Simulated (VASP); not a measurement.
# Al32H (a cell with a defect) in VASP: notebook

Al32H (a cell with a defect) is run at these levels: PBE; tasks: single point.

Program: VASP 6.6.1. These are calculated values, not measurements. Logs are shortened: lines on timing, memory, paths and dates and some standing lists are left out, and cuts for length are marked.

## 1. The cell of the first run

The cell holds a defect, 33 atoms: a = 8.100 Å, b = 8.100 Å, c = 8.100 Å, α = 90.00°, β = 90.00°, γ = 90.00°.

## 2. Single point, PBE

INCAR

```
ALGO = Normal
EDIFF = 1E-6
ENCUT = 400
GGA = PE
GGA_COMPAT = F
ISIF = 2
ISMEAR = 0
LASPH = T
LCHARG = T
LELF = T
LREAL = Auto
LVHAR = T
LWAVE = F
NBANDS = 70
NELM = 120
PREC = Accurate
SIGMA = 0.05
```

KPOINTS

```
k-points
0
Gamma
  2 2 2
```

POSCAR

```
Al32H
1.0
    8.1000000000      0.0000000000      0.0000000000
    0.0000000000      8.1000000000      0.0000000000
    0.0000000000      0.0000000000      8.1000000000
Al H
32 1
Direct
    0.5010301235     -0.0009455556      0.0017137037
    0.7481218519      0.2457807407      0.0012729630
    0.7481517284     -0.0009661728      0.2472309877
    0.0033750617      0.0013775309      0.0031527160
    0.2481909877      0.2508446914      0.0002095062
    0.5037074074      0.5004439506      0.0028302469
    0.7527029630      0.7461218519      0.0006818519
    0.2478786420      0.0143275309      0.2475055556
    0.5019504938      0.2462800000      0.2474234568
    0.7528833333      0.4986769136      0.2482135802
    0.5042735802      0.0017227160      0.5040048148
    0.7494965432      0.2478397531      0.5011322222
    0.7498362963     -0.0008706173      0.7495645679
    0.0011656790      0.4988898765      0.0009228395
    0.2495575309      0.7470019753     -0.0011538272
    0.0004351852      0.2508251852      0.2478038272
    0.2491137037      0.4964044444      0.2487777778
    0.5148791358      0.7455503704      0.2474046914
    0.0019679012     -0.0009616049      0.5007690123
    0.2477307407      0.2462523457      0.5016554321
    0.5010109877      0.4997125926      0.5007725926
    0.7483788889      0.7452593827      0.5014758025
    0.2475665432     -0.0009180247      0.7479137037
    0.5013139506      0.2478558025      0.7491774074
    0.7476577778      0.4981887654      0.7473951852
   -0.0008883951      0.7470081481      0.2492676543
    0.0030755556      0.5004591358      0.5034612346
    0.2477807407      0.7455182716      0.5147629630
    0.0015809877      0.2457754321      0.7478706173
    0.2485625926      0.4986383951      0.7526416049
    0.5018165432      0.7452562963      0.7482018519
    0.0008708642      0.7461008642      0.7524158025
    0.2921032099      0.7919137037      0.2918802469
```

Potentials or basis: VASP PAW PBE potentials, release 64 (Al, H).

Started as:

```bash
$ cat potpaw_PBE.64/Al/POTCAR potpaw_PBE.64/H/POTCAR > POTCAR
$ mpirun -np 1 vasp_std > vasp.out
```

OUTCAR:

```text
EDIFF = 1E-6
   ENCUT = 400
   GGA = PE
   ISIF = 2
   ISMEAR = 0
   LASPH = T
   LREAL = Auto
   NELM = 120
   PREC = Accurate

 ion  position               nearest neighbor table
   1  0.501  0.999  0.002-   3 2.82   9 2.82   2 2.83   8 2.86  18 2.86  13 2.87  24 2.87  15 2.88
                             7 2.89   5 2.89  23 2.91  31 2.91
   2  0.748  0.246  0.001-   9 2.82   3 2.82   1 2.83  13 2.85  16 2.86  24 2.86   6 2.86   4 2.86
                            10 2.86  14 2.90  25 2.90  29 2.90
   3  0.748  0.999  0.247-  18 2.79   1 2.82   2 2.82   9 2.83   4 2.86   7 2.86  11 2.87  12 2.88
                            26 2.88  16 2.89  19 2.91  22 2.91
   4  0.003  0.001  0.003-   8 2.80  16 2.83   5 2.83   3 2.86  23 2.86   2 2.86  29 2.86  26 2.87
                            15 2.87   7 2.90  32 2.90  13 2.90
   5  0.248  0.251  0.000-   8 2.77  17 2.83   4 2.83  14 2.84  16 2.84  30 2.84  29 2.86   9 2.87
                            23 2.89  24 2.89   1 2.89   6 2.89
   6  0.504  0.500  0.003-  18 2.81  10 2.83   7 2.83   9 2.86   2 2.86  25 2.86  31 2.86  17 2.87
                            15 2.87   5 2.89  30 2.89  24 2.90
   7  0.753  0.746  0.001-  18 2.78   6 2.83  10 2.84  26 2.84  14 2.84  32 2.84   3 2.86  25 2.87
                            31 2.88  13 2.89   1 2.89   4 2.90
   8  0.248  0.014  0.248-  33 1.87   5 2.77  16 2.77   9 2.79  20 2.79   4 2.80   1 2.86  19 2.86
                            11 2.94  15 2.96  26 2.96  18 3.07  28 3.07
   9  0.502  0.246  0.247-   8 2.79   2 2.82   1 2.82   3 2.83   6 2.86   5 2.87  11 2.87  12 2.87
[... 32 lines left out ...]
                             7 2.87   2 2.90  29 2.90  14 2.90
  26  0.999  0.747  0.249-  10 2.83   7 2.84  14 2.84   4 2.87  17 2.87  27 2.87  15 2.87  22 2.88
                             3 2.88  19 2.88  28 2.95   8 2.96
  27  0.003  0.500  0.503-  28 2.81  32 2.83  30 2.83  20 2.86  29 2.86  25 2.86  22 2.86  17 2.87
                            26 2.87  16 2.89  10 2.90  12 2.90
  28  0.248  0.746  0.515-  33 1.88  32 2.78  30 2.78  23 2.79  31 2.79  27 2.81  21 2.86  19 2.86
                            11 2.94  26 2.95  17 2.95  18 3.06   8 3.07
  29  0.002  0.246  0.748-  20 2.82  23 2.82  19 2.83  13 2.85  12 2.86   5 2.86  27 2.86   4 2.86
                            30 2.86  14 2.90  25 2.90   2 2.90
  30  0.249  0.499  0.753-  28 2.78  15 2.83  27 2.83  32 2.84   5 2.84  14 2.84  29 2.86  31 2.86
                            20 2.88  24 2.88  21 2.89   6 2.89
  31  0.502  0.745  0.748-  28 2.79  25 2.82  21 2.82  22 2.83   6 2.86  30 2.86  11 2.87  13 2.87
                            15 2.88   7 2.88   1 2.91  23 2.91
  32  0.001  0.746  0.752-  28 2.78  27 2.83  15 2.84  30 2.84  14 2.84   7 2.84  23 2.86  25 2.87
                            22 2.88  13 2.89  19 2.89   4 2.90
  33  0.292  0.792  0.292-   8 1.87  18 1.88  28 1.88

  LATTYP: Found a simple cubic cell.
 ALAT       =     8.1000000000

  Lattice vectors:

 A1 = (   8.1000000000,   0.0000000000,   0.0000000000)
 A2 = (   0.0000000000,   8.1000000000,   0.0000000000)
 A3 = (   0.0000000000,   0.0000000000,   8.1000000000)

Analysis of symmetry for initial positions (statically):
=====================================================================
 Subroutine PRICEL returns:
 Original cell was already a primitive cell.

 Routine SETGRP: Setting up the symmetry group for a
 simple cubic supercell.

 Subroutine GETGRP returns: Found  1 space group operations
 (whereof  1 operations were pure point group operations)
 out of a pool of 48 trial point group operations.

The static configuration has the point symmetry C_1 .

Analysis of symmetry for dynamics (positions and initial velocities):
=====================================================================
 Subroutine PRICEL returns:
 Original cell was already a primitive cell.

 Routine SETGRP: Setting up the symmetry group for a
 simple cubic supercell.

 Subroutine GETGRP returns: Found  1 space group operations
 (whereof  1 operations were pure point group operations)
 out of a pool of 48 trial point group operations.

The dynamic configuration has the point symmetry C_1 .

 Subroutine INISYM returns: Found  1 space group operations
 (whereof  1 operations are pure point group operations),
 and found     1 'primitive' translations

----------------------------------------------------------------------------------------

                                     Primitive cell

  volume of cell :     531.4410

[... 83 lines left out ...]
Automatic generation of k-mesh.
 Grid dimensions read from file:
 generate k-points for:    2    2    2

 Generating k-lattice:

  Cartesian coordinates                     Fractional coordinates (reciprocal lattice)
     0.061728395  0.000000000  0.000000000     0.500000000  0.000000000  0.000000000
     0.000000000  0.061728395  0.000000000     0.000000000  0.500000000  0.000000000
     0.000000000  0.000000000  0.061728395     0.000000000  0.000000000  0.500000000

  Length of vectors
     0.061728395  0.061728395  0.061728395

  Shift w.r.t. Gamma in fractional coordinates (k-lattice)
     0.000000000  0.000000000  0.000000000

 Subroutine IBZKPT returns following result:
 ===========================================

 Found      8 irreducible k-points:

 Following reciprocal coordinates:
            Coordinates               Weight
  0.000000  0.000000  0.000000      1.000000
  0.500000  0.000000  0.000000      1.000000
  0.000000  0.500000  0.000000      1.000000
  0.000000  0.000000  0.500000      1.000000
  0.500000  0.500000  0.000000      1.000000
  0.000000  0.500000  0.500000      1.000000
  0.500000  0.000000  0.500000      1.000000
  0.500000  0.500000  0.500000      1.000000
   k-points           NKPTS =      8   k-points in BZ     NKDIM =      8   number of bands    NBANDS=     70
   number of dos      NEDOS =    301   number of ions     NIONS =     33
   total plane-waves  NPLWV = 157464
   dimension x,y,z NGX =    54 NGY =   54 NGZ =   54
   dimension x,y,z NGXF=   108 NGYF=  108 NGZF=  108
   ions per type =              32   1
   NGX,Y,Z   is equivalent  to a cutoff of  11.08, 11.08, 11.08 a.u.
   NGXF,Y,Z  is equivalent  to a cutoff of  22.17, 22.17, 22.17 a.u.
 SYSTEM =  unknown system
   PREC   = accura    normal or accurate (medium, high low for compatibility)
   ISTART =      0    job   : 0-new  1-cont  2-samecut
   ICHARG =      2    charge: 1-file 2-atom 10-const
   ISPIN  =      1    spin polarized calculation?
   LNONCOLLINEAR =      F non collinear calculations
   LSORBIT =      F    spin-orbit coupling
   LASPH  =      T    aspherical Exc in radial PAW
   ENCUT  =  400.0 eV  29.40 Ry    5.42 a.u.  13.21 13.21 13.21*2*pi/ulx,y,z
   NELM   =    120;   NELMIN=  2; NELMDL= -5     # of ELM steps
   EDIFF  = 0.1E-05   stopping-criterion for ELM
   LREAL  =      T    real-space projection
   EDIFFG = 0.1E-04   stopping-criterion for IOM
   NSW    =      0    number of steps for IOM
   IBRION =     -1    ionic relax: 0-MD 1-quasi-New 2-CG
   NFREE  =      0    steps in history (QN), initial steepest desc. (CG)
   ISIF   =      2    stress and relaxation
   ISYM   =      2    0-nonsym 1-usesym 2-fastsym
   POTIM  = 0.5000    time-step for ionic-motion
   TEBEG  =    0.0;   TEEND  =   0.0 temperature during run
   PSTRESS=    0.0 pullay stress
   NELECT =      97.0000    total number of electrons
   NUPDOWN=      -1.0000    fix difference up-down
   EMIN   =  10.00;   EMAX   =-10.00  energy-range for DOS
   EFERMI =   0.00;   METHOD = LEGACY
   ISMEAR =     0;   SIGMA  =   0.05  broadening in eV -4-tet -1-fermi 0-gaus
   EFERMI_NEDOS =   21; number of points for ismear=-14 and -15
   IALGO  =     38    algorithm
   IMIX   =      4    mixing-type and parameters
     AMIX     =   0.40;   BMIX     =  1.00
     AMIX_MAG =   1.60;   BMIX_MAG =  1.00
  volume/ion in A,a.u.               =      16.10       108.68
  Fermi-wavevector in a.u.,A,eV,Ry     =   0.928639  1.754874 11.733269  0.862371
  Thomas-Fermi vector in A             =   2.054837
   LORBIT       =      0    0 simple, 1 ext, 2 COOP (PROOUT), +10 PAW based schemes
   GGA     = PE    functional components
   LHFCALC =     F    Hartree Fock is set to
   AEXX    =    0.0000 exact exchange contribution
   IVDW    =     0    specifies the selected vdW correction
   LEPSILON=     F    determine dielectric tensor
   LRPA    =     F    only Hartree local field effects (RPA)
 non-spin polarized calculation
 Gauss-broadening in eV      SIGMA  =   0.05
  energy-cutoff  :      400.00
  volume of cell :      531.44
 maximum number of plane-waves:      9771
 NGX is ok and might be reduce to    54

 number of electron      97.0000001 magnetization

 Free energy of the ion-electron system (eV)
  ---------------------------------------------------
  ext. energy  EPLUGINS =         0.00000000
  ---------------------------------------------------
  free energy    TOTEN  =      -122.29436312 eV

  energy without entropy =     -122.26968167  energy(sigma->0) =     -122.28202239

 E-fermi :   7.5894     XC(G=0): -10.1939

 val. band max:        7.5606774503   @ k =   0.0000   0.0000   0.5000
 cond. band min:       7.6118574730   @ k =   0.0000   0.0000   0.0000
 fundamental gap:      0.0511800227
 Fermi energy:         7.5894389693

 k-point     1 :       0.0000    0.0000    0.0000
  band No.  band energies     occupation
      1      -3.2616      2.00000
      2      -1.5257      2.00000
      3      -0.9821      2.00000
      4      -0.9816      2.00000
      5      -0.9334      2.00000
      6      -0.8600      2.00000
[... 493 lines left out ...]
     59      11.2599      0.00000
     60      11.2963      0.00000
 [bands above 60 left out]

------------------------ aborting loop because EDIFF is reached ----------------------------------------

  FORCE on cell =-STRESS in cart. coord.  units (eV):
  Direction    XX          YY          ZZ          XY          YZ          ZX
  --------------------------------------------------------------------------------------
  -------------------------------------------------------------------------------------
  Total        2.4597061      2.5112426      2.4402897     -0.1262907     -0.1255699     -0.1100721
  in kB        7.4154709      7.5708421      7.3569348     -0.3807385     -0.3785656     -0.3318430
  external PRESSURE =       7.4477493 kB  Pullay stress =       0.0000000 kB

 VOLUME and BASIS-vectors are now :
 -----------------------------------------------------------------------------
  energy-cutoff  :      400.00
  volume of cell :      531.44
      direct lattice vectors                 reciprocal lattice vectors
     8.100000000  0.000000000  0.000000000     0.123456790  0.000000000  0.000000000
     0.000000000  8.100000000  0.000000000     0.000000000  0.123456790  0.000000000
     0.000000000  0.000000000  8.100000000     0.000000000  0.000000000  0.123456790

 POSITION                                       TOTAL-FORCE (eV/Angst)
 -----------------------------------------------------------------------------------
      4.05834      8.09234      0.01388        -0.000049      0.001066     -0.003694
      6.05979      1.99082      0.01031        -0.001777     -0.005357     -0.008865
      6.06003      8.09217      2.00257         0.010460     -0.000293      0.002758
      0.02734      0.01116      0.02554        -0.007896     -0.013427     -0.009887
      2.01035      2.03184      0.00170         0.008256      0.004529     -0.001681
      4.08003      4.05360      0.02292        -0.005676      0.002004     -0.001378
[... 25 lines left out ...]
      0.00705      6.04342      6.09457        -0.005626     -0.000274      0.012330
      2.36604      6.41450      2.36423         0.009725      0.005159      0.012058
 -----------------------------------------------------------------------------------
    total drift:                               -0.002179     -0.009262     -0.002656

  FREE ENERGIE OF THE ION-ELECTRON SYSTEM (eV)
  ---------------------------------------------------
  free  energy   TOTEN  =      -122.2943631200 eV

  energy  without entropy=     -122.2696816671  energy(sigma->0) =     -122.28202239
```

Run time: 5.7 min. Hardware: 1 thread of Intel Xeon 8259CL, shared host; peak memory 0.43 GiB.

What came out:

```
Free energy            : -122.2944 eV
Pressure               : 0.7 GPa
Largest force          : 0.028 eV/Å
Band gap on the k mesh : zero (an odd number of electrons rules out a gap without spin polarisation)
```

Forces on the atoms (eV/Å):
```
Al   0.000  0.001 -0.004
Al  -0.002 -0.005 -0.009
Al   0.010  0.000  0.003
Al  -0.008 -0.013 -0.010
Al   0.008  0.005 -0.002
Al  -0.006  0.002 -0.001
Al   0.011 -0.001 -0.008
Al  -0.006 -0.008 -0.003
Al  -0.010  0.005  0.000
Al   0.003  0.001  0.001
Al   0.002  0.006  0.002
Al   0.016 -0.001 -0.023
Al   0.012 -0.016  0.012
Al   0.000  0.009 -0.001
Al  -0.006  0.005 -0.008
Al   0.000  0.005  0.012
Al   0.005 -0.005  0.008
Al   0.009 -0.008  0.001
Al  -0.003  0.001 -0.001
Al  -0.001  0.006 -0.012
Al  -0.003  0.006 -0.005
Al   0.003 -0.002 -0.008
Al   0.001 -0.002  0.010
Al  -0.020 -0.002  0.016
Al   0.008  0.015  0.007
Al  -0.006  0.004 -0.004
Al   0.000  0.001 -0.007
Al  -0.001 -0.007  0.005
Al  -0.009 -0.005 -0.002
Al  -0.001  0.002  0.003
Al  -0.008 -0.002  0.002
Al  -0.006  0.000  0.012
H    0.010  0.005  0.012
```

Caveat: the k points lie up to 0.39 Å⁻¹ apart, too coarse for converged energies and pressures of a metal.

(Part 1 of 2 ends here.)

The gap in the log of VASP goes by the Fermi energy; the results here count the filled bands.